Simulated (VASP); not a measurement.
Wanted: the native input for a VASP 6.6.1 run.

| Item | Value |
| --- | --- |
| Task | single point |
| Functional | RPBE |
| Potentials or basis | VASP PAW PBE potentials, release 64 (Be, Si, Cu) |
| Cutoff | 600 eV |
| k mesh | 7 × 7 × 7 |
| Occupations | fermi-dirac, width 0.1 eV |
| Spin | no spin polarisation |
| Dipole correction | no |
| Further INCAR settings | ALGO = Normal; EDIFF = 1e-06; NBANDS = 20 |

The structure of Be4CuSi lies in POSCAR:

```
Be4CuSi
1.0
    0.0000000000      3.0760988907      3.0760988907
    3.0760988907      0.0000000000      3.0760988907
    3.0760988907      3.0760988907      0.0000000000
Be Si Cu
4 1 1
Direct
    0.3750711320      0.3750711320      0.3750711320
    0.8747866039      0.3750711320      0.3750711320
    0.3750711320      0.3750711320      0.8747866039
    0.3750711320      0.8747866039      0.3750711320
    0.0000000000      0.0000000000      0.0000000000
    0.7500000000      0.7500000000      0.7500000000
```

These files were run (other wordings do the same):

INCAR

```
SYSTEM = Be4CuSi
PREC = Accurate
ENCUT = 600
EDIFF = 1E-6
ISMEAR = -1
SIGMA = 0.1
LREAL = .False.
LASPH = .True.
NELM = 120
ALGO = Normal
ISIF = 2
LWAVE = .False.
LCHARG = .False.
GGA = RP
NBANDS = 20
GGA_COMPAT = .False.
```

KPOINTS

```
Automatic mesh
0
Gamma
  7 7 7
  0 0 0
```

Potentials or basis: VASP PAW PBE potentials, release 64 (Be, Si, Cu).

The run is started by

```sh
$ cat potpaw_PBE.64/Be/POTCAR potpaw_PBE.64/Si/POTCAR potpaw_PBE.64/Cu/POTCAR > POTCAR
$ mpirun -np 1 vasp_std > vasp.out
```

It gave:

```yaml
Pressure: 0.0 GPa
Band_gap_on_the_k_mesh: zero (an odd number of electrons rules out a gap without spin polarisation)
```

Caveat: the PAW data sets were made with another functional, which shifts forces and pressure a little.

Run time: 47 s on 1 thread of Intel(R) Xeon(R) Processor (Emerald Rapids), on a shared host, peak memory 0.21 GiB.
